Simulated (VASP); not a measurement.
BN:

```
B N
1.0
     2.50350    0.00000    0.00000
    -1.25175    2.16809    0.00000
     0.00000    0.00000    6.38608
B N
2 2
Direct
  0.33333 0.66667 0.25000
  0.66667 0.33333 0.75000
  0.33333 0.66667 0.75000
  0.66667 0.33333 0.25000
```

Base run:

| Property | Result |
| --- | --- |
| Program | VASP 6.6.1 |
| Functional | PBE |
| Potentials or basis | VASP PAW PBE potentials, release 64 (B, N) |
| Cutoff | 600 eV |
| k mesh | 12 × 12 × 4 |
| Occupations | gaussian, width 0.01 eV |
| Spin | no spin polarisation |

Its results: band gap on the k mesh 4.19 eV (least direct gap 4.56 eV); pressure 4.1 GPa.

**Question.** The run is repeated on the same cell with these changes: dispersion from none to D3(BJ). What comes out?

**Answer.** Band gap on the k mesh 4.19 eV (least direct gap 4.56 eV); pressure 1.2 GPa.

Dispersion adds attraction, which lowers the pressure at fixed volume and, as a term added to the energy, leaves the levels alone.

Caveats: the cell stands under pressure (at least some runs); this functional lacks dispersion, which binds layers or chains, so the pressure and a relaxed spacing across them are unreliable (at least some runs).

A k mesh can miss the band edges.

Wall time of the runs with 4 atoms in the input: PBE+D3(BJ) single point, 14 s on one MPI rank of Intel Xeon 8481C; PBE single point, 30 s on one MPI rank of Intel Xeon (Emerald Rapids). Launch command: `mpirun -np 1 vasp_std > vasp.out`. This isn't a like-for-like benchmark. The hosts were shared, so the times are rough.
